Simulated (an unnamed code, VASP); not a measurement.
## Two plane-wave programs on Sr

The input INCAR:

```
PREC     = Accurate       # precision mode
ENCUT    = 500            # plane-wave cutoff, eV
EDIFF    = 1E-6           # SCF threshold, eV
ISMEAR   = -1             # smearing method
SIGMA    = 0.1            # smearing width, eV
LREAL    = False          # projectors in reciprocal space
LASPH    = True           # aspherical terms in the spheres
NELM     = 120            # most SCF steps
ALGO     = Normal         # electronic algorithm
ISIF     = 2              # what is computed and relaxed
LWAVE    = False          # write WAVECAR
LCHARG   = False          # write CHGCAR
NBANDS   = 11             # bands
GGA_COMPAT= False
```

The input KPOINTS:

```
regular mesh
0
Gamma
  9 9 9
```

File POSCAR:

```
Sr
1.0
    0.0000000000      2.9028949114      2.9028949114
    2.9028949114      0.0000000000      2.9028949114
    2.9028949114      2.9028949114      0.0000000000
Sr
1
Direct
    0.0000000000      0.0000000000      0.0000000000
```

Input for the unnamed code:

```yaml
crystal:
  lattice:
    - [0.0, 2.9028949114, 2.9028949114]
    - [2.9028949114, 0.0, 2.9028949114]
    - [2.9028949114, 2.9028949114, 0.0]
  atoms:
    - { symbol: Sr, position: [0.0, 0.0, 0.0] }
hamiltonian:
  xc: lda
  pseudopotentials:
    kind: paw
    paw:
      Sr: "pseudopotentials/Sr.paw"
basis:
  ecutwfc: 800
  fft_grid_basis: typed
kpoints:
  mp_grid: { grid: [9, 9, 9], shift: [0, 0, 0] }
magnetization:
  spin_polarized: false
scf:
  occupations: { method: fermi_dirac, width: 0.1 }
  lower_state_search: "off"
output:
  stress: true
```

Alike in both runs: task single point; functional LDA; k mesh 9 × 9 × 9; occupations fermi-dirac, width 0.1 eV; no spin polarisation.

|  | VASP | unnamed code |
| --- | --- | --- |
| version | VASP 6.6.1 | unnamed code |
| potentials or method | VASP PAW LDA potentials, release 64 (Sr_sv), cutoff 500 eV | plane waves (800 eV) with PAW, scalar-relativistic |
| valence electrons in the cell | 10 | 10 |

|  | VASP | unnamed code | unnamed code less VASP |
| --- | --- | --- | --- |
| pressure (GPa) | 0.0 | 0.0 | +0.01 |

LDA's correlation is that of Perdew and Zunger in VASP and of Perdew and Wang (1992) in the unnamed code.

Time and hardware:

- unnamed code: 1.2 s of wall time on 2 threads of an Arm Neoverse V1, started by `dft run input.yaml --threads 2 --pin off --max-ram 5120MiB --backend cpu --events-out ev --progress --plain --runs-dir out`.

Each run was timed once on a host shared with other jobs, which can slow it. A run may also have computed things that aren't shown. The unnamed code was a development build.
